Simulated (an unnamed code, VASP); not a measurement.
HfMg3Cu in VASP and in the unnamed code

The input INCAR:

```
PREC     = Accurate       # precision mode
ENCUT    = 600            # plane-wave cutoff, eV
EDIFF    = 1E-6           # SCF threshold, eV
ISMEAR   = 0              # smearing method
SIGMA    = 0.1            # smearing width, eV
LREAL    = False          # projectors in reciprocal space
LASPH    = True           # aspherical terms in the spheres
NELM     = 100            # most SCF steps
ALGO     = Normal         # electronic algorithm
ISIF     = 3              # what is computed and relaxed
LWAVE    = False          # write WAVECAR
LCHARG   = False          # write CHGCAR
GGA      = PE             # functional
IBRION   = 2              # ionic algorithm
NSW      = 100            # ionic steps
EDIFFG   = -0.01          # ionic threshold
```

KPOINTS

```
regular mesh
0
Gamma
  8 8 8
```

The input POSCAR:

```
HfMg3Cu
1.0
    4.7520742289      0.0000000000      0.0000000000
    0.0000000000      4.7520742289      0.0000000000
    0.0000000000      0.0000000000      4.7520742289
Mg Hf Cu
3 1 1
Direct
    0.5000000000      0.0000000000      0.0000000000
    0.0000000000      0.0000000000      0.5000000000
    0.0000000000      0.5000000000      0.0000000000
    0.5000000000      0.5000000000      0.5000000000
    0.0000000000      0.0000000000      0.0000000000
```

Input for the unnamed code:

```yaml
crystal:
  lattice:
    - [4.7520742289, 0.0, 0.0]
    - [0.0, 4.7520742289, 0.0]
    - [0.0, 0.0, 4.7520742289]
  atoms:
    - { symbol: Mg, position: [0.5, 0.0, 0.0] }
    - { symbol: Mg, position: [0.0, 0.0, 0.5] }
    - { symbol: Mg, position: [0.0, 0.5, 0.0] }
    - { symbol: Hf, position: [0.5, 0.5, 0.5] }
    - { symbol: Cu, position: [0.0, 0.0, 0.0] }
basis:
  ecutwfc: 420
kpoints:
  mp_grid: { grid: [8, 8, 8] }
hamiltonian:
  xc: pbe
scf:
  occupations: { method: gaussian, width: 0.1 }
output:
  forces: true
  stress: true
  eigenvalues: true
relax:
  adjacent_minimum: "off"
  f_tol: 0.01
  max_steps: 80
  cell: { stress_tol: 0.05 }
```

Change from the starting cell: species swapped into the NdAlO3 type (Pm-3m, No. 221).

Alike in both runs: task relaxation of cell and atoms; functional PBE; k mesh 8 × 8 × 8; occupations gaussian, width 0.1 eV; no spin polarisation.

|  | VASP | unnamed code |
| --- | --- | --- |
| version | VASP 6.6.1 | unnamed code |
| potentials or method | VASP PAW PBE potentials, release 64 (Mg, Hf_pv, Cu), cutoff 600 eV | scalar-relativistic, plane waves, PAW |
| valence electrons in the cell | 27 | 75 |

The unnamed code gave:

```
gap on the k mesh at the Fermi level, each at its own relaxed structure (eV) : none
relaxed volume (Å³/atom)                                                     : 21.49
relaxed length of the cell vector where the two differ most (Å)              : 4.754
```

Question: Estimate VASP's values.

Answer: gap on the k mesh at the Fermi level, each at its own relaxed structure (eV): none; relaxed volume (Å³/atom): 21.46; relaxed length of the cell vector where the two differ most (Å): 4.752.

A gap of «none» marks a metal or a gap that the smearing closes. VASP's potentials hold 27 valence electrons a cell and the unnamed code's 75, so a difference there can come from the potentials and not from the codes.

Spin-orbit coupling is off throughout. Noted on VASP's run: the relaxation stopped at its first step, so nothing moved.

Cost of the runs:

- unnamed code: 19 s of wall time on 1 thread of an Intel Xeon Platinum 8375C (Ice Lake), started by `dft run input.yaml --threads 1 --pin off --max-ram 2048MiB --backend cpu --events-out ev --progress --plain --runs-dir out`.

Each run was timed once on a host shared with other jobs, which can slow it. The unnamed code's time covers its whole relaxation, of 3 steps. The unnamed code was a development build. These times show the scale of the cost.
